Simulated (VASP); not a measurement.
Here is a VASP 6.6.1 calculation.

Contents of INCAR:

```
SYSTEM = Si16N
PREC     = Accurate       ! precision mode
ENCUT    = 520            ! plane-wave cutoff, eV
EDIFF    = 1E-6           ! SCF threshold, eV
ISMEAR   = 0              ! smearing method
SIGMA    = 0.05           ! smearing width, eV
LREAL    = Auto         
LASPH    = .TRUE.         ! aspherical terms in the spheres
NELM     = 150            ! most SCF steps
ALGO     = Normal         ! electronic algorithm
ISIF     = 2              ! what is computed and relaxed
LWAVE    = .FALSE.        ! write WAVECAR
LCHARG   = .FALSE.        ! write CHGCAR
ISPIN    = 2              ! spin polarisation
MAGMOM   = 0 0 0 0 0 0 0 0 0 0 0 0 0 0 0 0 0 ! initial moments
LORBIT   = 11             ! projections on sites
GGA      = PS             ! functional
NBANDS   = 52             ! bands
```

File KPOINTS:

```
regular mesh
0
G
  2 2 2
  0 0 0
```

POSCAR

```
Si16N
1.0
    0.0000000000      5.4300000000      5.4300000000
    5.4300000000      0.0000000000      5.4300000000
    5.4300000000      5.4300000000      0.0000000000
Si N
16 1
Direct
    0.0074338858      0.0032639042     -0.0107289134
    0.1291960405      0.0799214549      0.1592767035
    0.0325725599     -0.0620066298      0.5282335175
    0.1449728361      0.1109372928      0.6162052486
   -0.0284186004      0.5352788214      0.0291906077
    0.1345016575      0.6375499079      0.1341819521
    0.0165358195      0.4842711786      0.5101032228
    0.1507814917      0.5677453959      0.6686142726
    0.4913064457      0.0444939227     -0.0248086556
    0.6309313076      0.1418383057      0.1168963168
    0.5202290055      0.0015026703      0.4925651013
    0.6620351750      0.1276342541      0.6011968692
    0.5096784530      0.5158598527      0.0001570902
    0.6004264273      0.6751938306      0.1243059853
    0.5223481584      0.4985844383      0.4977212707
    0.6411817680      0.6285953959      0.6252867403
    0.9500488029      0.3022270718      0.2231998158
```

Potentials or basis: VASP PAW PBE potentials, release 64 (Si, N).

Run with:

```bash
$ cat potpaw_PBE.64/Si/POTCAR potpaw_PBE.64/N/POTCAR > POTCAR
$ mpirun -np 1 vasp_std > vasp.out
```

Problem. Predict the net moment.

Solution. 0.00 μB per cell.

Problem. What does it give for the pressure?

Solution. 1.9 GPa.

Problem. What does it give for the largest force?

Solution. 0.128 eV/Å.

Forces in eV/Å, atoms in the order of the input:
```
Si   0.045  0.019  0.037
Si   0.060  0.034 -0.002
Si   0.007  0.035 -0.025
Si   0.001  0.009 -0.007
Si   0.003 -0.084  0.096
Si  -0.011 -0.035  0.018
Si  -0.040 -0.027 -0.002
Si  -0.039 -0.001 -0.030
Si   0.027  0.002 -0.006
Si   0.008  0.005  0.005
Si  -0.003  0.013 -0.009
Si  -0.003  0.018 -0.016
Si  -0.013 -0.021  0.002
Si  -0.018 -0.027  0.003
Si  -0.042 -0.013 -0.003
Si  -0.033 -0.017 -0.010
N    0.051  0.091 -0.050
```

Caveat: the k points lie up to 0.50 Å⁻¹ apart; no moment was typed at the start, so none could form; the PAW data sets were made with another functional, which shifts forces and pressure a little.

The PBEsol single point behind this (17 atoms in its input) took 4.1 min (wall time) on one MPI rank of Intel Xeon 6975P-C (Granite Rapids). The host was shared, so the time is rough.
